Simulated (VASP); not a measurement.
Wanted: the native input for a VASP 6.6.1 run.

| Item | Value |
| --- | --- |
| Task | single point |
| Functional | PBE |
| Potentials or basis | VASP PAW PBE potentials, release 64 (In_d, Ru_pv) |
| Cutoff | 520 eV |
| k mesh | 6 × 4 × 4 |
| Occupations | gaussian, width 0.1 eV |
| Spin | no spin polarisation |
| Dipole correction | no |
| Further INCAR settings | ALGO = Fast; EDIFF = 1e-07; NBANDS = 50 |

The structure of InRu2 lies in POSCAR:

```
InRu2
1.0
    2.8277864527      0.0000000000      0.0000000000
    0.1544908194      5.9647975085      0.0000000000
    0.0553267886      1.4885558428      6.0594316142
In Ru
2 4
Direct
    0.5010224208      0.5505500863      0.2250950019
    0.4989775792      0.4494499137      0.7749049981
    0.0162478847      0.1937010756      0.5223622661
    0.0098828858      0.1384408149      0.1084976211
    0.9837521153      0.8062989244      0.4776377339
    0.9901171142      0.8615591851      0.8915023789
```

The input as run:

INCAR

```
PREC     = Accurate       # precision mode
ENCUT    = 520            # plane-wave cutoff, eV
EDIFF    = 1E-7           # SCF threshold, eV
ISMEAR   = 0              # smearing method
SIGMA    = 0.1            # smearing width, eV
LREAL    = F              # projectors in reciprocal space
LASPH    = T              # aspherical terms in the spheres
NELM     = 80             # most SCF steps
ALGO     = Fast           # electronic algorithm
ISIF     = 2              # what is computed and relaxed
LWAVE    = F              # write WAVECAR
LCHARG   = F              # write CHGCAR
GGA      = PE             # functional
NBANDS   = 50             # bands
```

KPOINTS

```
regular mesh
0
Gamma
  6 4 4
```

Potentials or basis: VASP PAW PBE potentials, release 64 (In_d, Ru_pv).

The run is started by

```bash
$ cat potpaw_PBE.64/In_d/POTCAR potpaw_PBE.64/Ru_pv/POTCAR > POTCAR
$ mpirun -np 1 vasp_std > vasp.out
```

Results of the run:

```json
{"Pressure": "-0.3 GPa", "Largest force": "0.408 eV/Å", "Band gap on the k mesh": "zero (band 41 reaches 11.20 eV, above the bottom of band 42 at 10.33 eV)"}
```

Caveat: the k points lie up to 0.37 Å⁻¹ apart; spin-orbit coupling is left out, which moves the levels of the heavy elements.

Wall time 7.8 min on 1 thread of Intel(R) Xeon(R) Platinum 8488C (Sapphire Rapids) (shared host), peak memory 0.36 GiB.
